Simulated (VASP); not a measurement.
Set up this calculation in VASP 6.6.1, as the native input.

| Item | Value |
| --- | --- |
| Task | single point |
| Functional | PBE |
| Potentials or basis | VASP PAW PBE potentials, release 64 (Fe, O) |
| Cutoff | 600 eV |
| k mesh | 6 × 6 × 6 |
| Occupations | gaussian, width 0.05 eV |
| Spin | collinear spin, ferromagnetic start |
| Starting moments | [4.0, 0.0] μB |
| Hubbard terms | Fe d U = 3.0 eV |
| Dipole correction | no |
| Further INCAR settings | ALGO = Normal; EDIFF = 1e-06; NBANDS = 18 |

The structure of FeO lies in POSCAR:

```
FeO
1.0
    0.0000000000      2.1554001622      2.1554001622
    2.1554001622      0.0000000000      2.1554001622
    2.1554001622      2.1554001622      0.0000000000
Fe O
1 1
Direct
    0.0000000000      0.0000000000      0.0000000000
    0.5000000000      0.5000000000      0.5000000000
```

These files were run (other wordings do the same):

INCAR

```
SYSTEM = FeO
  PREC = Accurate
  ENCUT = 600
  EDIFF = 1E-6
  ISMEAR = 0
  SIGMA = 0.05
  LREAL = .FALSE.
  LASPH = .TRUE.
  NELM = 200
  ALGO = Normal
  ISIF = 2
  LWAVE = .FALSE.
  LCHARG = .FALSE.
  ISPIN = 2
  MAGMOM = 4 0
  LORBIT = 11
  LMAXMIX = 4
  LDAU = .TRUE.
  LDAUTYPE = 2
  LDAUL = 2 -1
  LDAUU = 3 0
  LDAUJ = 0 0
  LDAUPRINT = 1
  GGA = PE
  NBANDS = 18
  GGA_COMPAT = .FALSE.
```

KPOINTS

```
regular mesh
0
G
  6 6 6
  0 0 0
```

Potentials or basis: VASP PAW PBE potentials, release 64 (Fe, O).

Launch:

```console
$ cat potpaw_PBE.64/Fe/POTCAR potpaw_PBE.64/O/POTCAR > POTCAR
$ mpirun -np 1 vasp_std > vasp.out
```

Results of the run:

```yaml
Pressure: -0.2 GPa
Band_gap_on_the_k_mesh: zero (filled and empty bands overlap)
Net_moment: 4.01 μB per cell
Site_moments: Fe +3.77; O +0.23 μB
Valence_electrons_inside_the_program's_atomic_spheres: Fe 6.73; O 5.01
```

Caveat: the k points lie up to 0.42 Å⁻¹ apart, too coarse for converged energies and pressures of a metal; a cell with one magnetic atom can't hold antiferromagnetic order, which such compounds often take.

Run time: 14 s on 1 thread of Intel Xeon 8481C (shared host), peak memory 0.15 GiB.
